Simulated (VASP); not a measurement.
Runs of VASP 6.6.1 on MnS. The structure is that of space group Fm-3m (No. 225), or close to it. The cells are those of the table. 

```tsv
cell	gap on the mesh (eV)	pressure (GPa)
a = 3.295 Å, angles 60.0°, 2 atoms	none	3.4
a = 3.340 Å, angles 60.0°, 2 atoms	none	-2.7
a = 3.273 Å, angles 60.0°, 2 atoms	none	(b)
a = 3.361 Å, angles 60.0°, 2 atoms	none	-5.5
a = 3.556 Å, angles 60.0°, 2 atoms	none	-19.8
a = 3.318 Å, angles 60.0°, 2 atoms	none	(a)
```

Alike in all rows: task single point; level PBE; potentials or basis VASP PAW PBE potentials, release 64 (Mn_pv, S); no spin polarisation; k mesh 12 × 12 × 12; cutoff (eV) 520; smearing gaussian 0.05 eV.

Problem. Fill in the values left out.

Solution. (a) 0.1; (b) 7.1.

Caveats: the run has no spin polarisation; semilocal functionals often make such compounds metallic where correlation or magnetic order opens a gap, which also shifts bond lengths.

A gap of «none» marks levels without a gap at the run's occupations.

Time and hardware: 6 timed runs behind this (PBE single point; inputs of 2 atoms) took 14 to 27 s of wall time each (median 25 s), on one MPI rank of AMD EPYC 9R45 (Zen 5). Launch command: `mpirun -np 1 vasp_std > vasp.out`. The hosts were shared with other jobs.
